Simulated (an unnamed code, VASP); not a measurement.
## Cu2O: VASP beside the unnamed code

```
Cu O
1.0
     4.15914    0.00000    0.00000
     0.00000    4.15914    0.00000
     0.00000    0.00000    4.15914
Cu O
4 2
Direct
  0.25000 0.25000 0.25000
  0.25000 0.75000 0.75000
  0.75000 0.75000 0.25000
  0.75000 0.25000 0.75000
  0.00000 0.00000 0.00000
  0.50000 0.50000 0.50000
```

Alike in both runs: task single point; functional r2SCAN; k mesh 6 × 6 × 6; occupations gaussian, width 0.02 eV; no spin polarisation.

|  | VASP | unnamed code |
| --- | --- | --- |
| version | VASP 6.6.1 | unnamed code |
| potentials or method | VASP PAW PBE potentials, release 64 (Cu_sv_GW, O) | scalar-relativistic, plane waves, PAW |
| plane-wave cutoff (eV) | 900 | 500 |
| valence electrons in the cell | 88 | 88 |

```tsv
	VASP	unnamed code	unnamed code less VASP
gap on the k mesh at the Fermi level (eV)	0.95	0.95	-0.003
least direct gap on the mesh (eV)	0.95	0.95	-0.003
pressure (GPa)	8.9	9.1	+0.18
```

VASP's potentials were made for PBE, not for r2SCAN.

How long it took:

|  | VASP | unnamed code |
| --- | --- | --- |
| wall time | not given | 10 s |
| run on | 1 core | 2 threads |
| processor | Intel Xeon Platinum 8259CL (Skylake/Cascade Lake) | Arm Neoverse N1 |
| launch command | `mpirun -np 1 vasp_std > vasp.out` | `dft run input.yaml --threads 2 --pin off --max-ram 5120MiB --backend cpu --events-out ev --progress --plain --runs-dir out` |

Each time is that of a single run on a shared host, so it is rough. A run may also have computed things that aren't shown. The unnamed code was a development build. These times show the scale of the cost.
